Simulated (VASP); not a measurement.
Here is a VASP 6.6.1 calculation.

Contents of INCAR:

```
SYSTEM = Mn2As2H
PREC = Accurate
ENCUT = 600
EDIFF = 1E-6
ISMEAR = -1
SIGMA = 0.1255
LREAL = .False.
LASPH = .True.
NELM = 80
ALGO = Normal
ISIF = 3
LWAVE = .False.
LCHARG = .False.
GGA = PE
IBRION = 2
NSW = 60
EDIFFG = -0.01
```

The input KPOINTS:

```
Automatic mesh
0
Gamma
  5 5 3
  0 0 0
```

The input POSCAR:

```
Mn2As2H
1.0
    1.9915770000      3.4495100000      0.0000000000
   -1.9915770000      3.4495100000      0.0000000000
    0.0000000000      0.0000000000      6.5638170000
As Mn H
2 2 1
Direct
    0.3333000000      0.3334000000      0.2600000000
    0.6667000000      0.6666000000      0.7400000000
    0.3333000000      0.3334000000      0.6200000000
    0.6667000000      0.6666000000      0.3800000000
    0.0000000000      0.0000000000      0.0000000000
```

Potentials or basis: VASP PAW PBE potentials, release 64 (As, Mn_pv, H).

Command:

```bash
$ cat potpaw_PBE.64/As/POTCAR potpaw_PBE.64/Mn_pv/POTCAR potpaw_PBE.64/H/POTCAR > POTCAR
$ mpirun -np 1 vasp_std > vasp.out
```

Estimate the relaxed volume.

13.92 Å³/atom.

Predict the band gap on the k mesh.

zero (an odd number of electrons rules out a gap without spin polarisation).

What does it give for the space group after relaxing (to 0.1 Å)?

P-3m1 (No. 164).

Step by step:
```
step  energy change (eV)  largest force (eV/Å)  pressure (GPa)  volume (Å³)
   1              0.0000                0.3795           -9.48        90.19
   2             -0.3862                1.9841            4.56        76.92
   3             -0.4111                1.5469            1.11        79.22
   4             -0.6469                1.1084            1.14        76.42
   5             -0.8387                2.0511            2.52        71.61
   6             -1.0619                1.9449            0.13        71.22
   7             -1.4099                0.9062           -4.95        70.01
   8             -1.4119                0.7919           -4.67        70.14
   9             -1.4732                0.5540            0.44        67.50
  10             -1.4761                0.5956           -0.56        67.93
  11             -1.4940                0.4212            0.14        67.88
  12             -1.5083                0.2031            1.40        67.79
  13             -1.5195                0.1668            0.32        68.65
  14             -1.5244                0.1268           -0.86        69.67
  15             -1.5274                0.0524            0.16        69.51
  16             -1.5274                0.0292            0.05        69.53
  17             -1.5277                0.0155           -0.01        69.55
  18             -1.5278                0.0034           -0.07        69.58
```

Caveat: the k points lie up to 0.43 Å⁻¹ apart in the final cell, too coarse for converged energies and pressures of a metal; the volume moved by over 15 % at a fixed basis, so the end points are rough; the run has no spin polarisation. Spin polarisation is off, so any magnetic state and its effect on volume and gap are missing.

The PBE cell relaxation behind this (5 atoms in its input) took 20 min of wall time on one MPI rank of AMD EPYC 7R43 (Zen 3). The host was shared with other jobs.
